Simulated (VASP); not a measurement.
Set up this calculation in VASP 6.6.1, as the native input.

```yaml
Task: single point
Functional: PBE
Potentials_or_basis: VASP PAW PBE potentials, release 64 (Cs_sv, Sr_sv, Cd, As)
Cutoff: 500 eV
k_mesh: 3 × 3 × 2
Occupations: gaussian, width 0.2 eV
Spin: no spin polarisation
Dipole_correction: no
Further_INCAR_settings: ALGO = Normal; EDIFF = 1e-06; NBANDS = 45
```

The structure of CsSrCd3As3 lies in POSCAR:

```
CsSrCd3As3
1.0
    4.4742637534      0.0000000000      0.0000000000
    0.0000000000      4.4742637534      0.0000000000
    0.0000000000      0.0000000000     12.5500091274
Cs Sr Cd As
1 1 3 3
Direct
    0.5000000000      0.5000000000      0.5000000000
    0.0000000000      0.0000000000      0.0000000000
    0.0000000000      0.0000000000      0.5000000000
    0.0000000000      0.0000000000      0.2718905313
    0.0000000000      0.0000000000      0.7281094687
    0.5000000000      0.5000000000      0.7980420704
    0.5000000000      0.5000000000      0.2019579296
    0.5000000000      0.5000000000      0.0000000000
```

The cell was generated, and may not be a known phase.

The input as run:

INCAR

```
PREC = Accurate ; ENCUT = 500
EDIFF = 1E-6 ; ISMEAR = 0
SIGMA = 0.2 ; LREAL = False
LASPH = True ; NELM = 120
ALGO = Normal ; ISIF = 2
LWAVE = False ; LCHARG = False
GGA = PE ; NBANDS = 45
GGA_COMPAT = False
```

KPOINTS

```
Automatic mesh
0
Gamma
  3 3 2
```

Potentials or basis: VASP PAW PBE potentials, release 64 (Cs_sv, Sr_sv, Cd, As).

Launch:

```bash
$ cat potpaw_PBE.64/Cs_sv/POTCAR potpaw_PBE.64/Sr_sv/POTCAR potpaw_PBE.64/Cd/POTCAR potpaw_PBE.64/As/POTCAR > POTCAR
$ mpirun -np 1 vasp_std > vasp.out
```

Results of the run:

```json
{
  "Pressure": "0.1 GPa",
  "Largest force": "0.037 eV/Å",
  "Band gap on the k mesh": "zero (bands 35 and 36 overlap by 0.45 eV)"
}
```

Caveat: the k points lie up to 0.47 Å⁻¹ apart; semilocal functionals underestimate gaps, and a narrow one can read as zero; spin-orbit coupling is left out, which moves the levels of the heavy elements.

Wall time 77 s on 1 thread of Intel Xeon 8481C, on a shared host, peak memory 0.38 GiB.
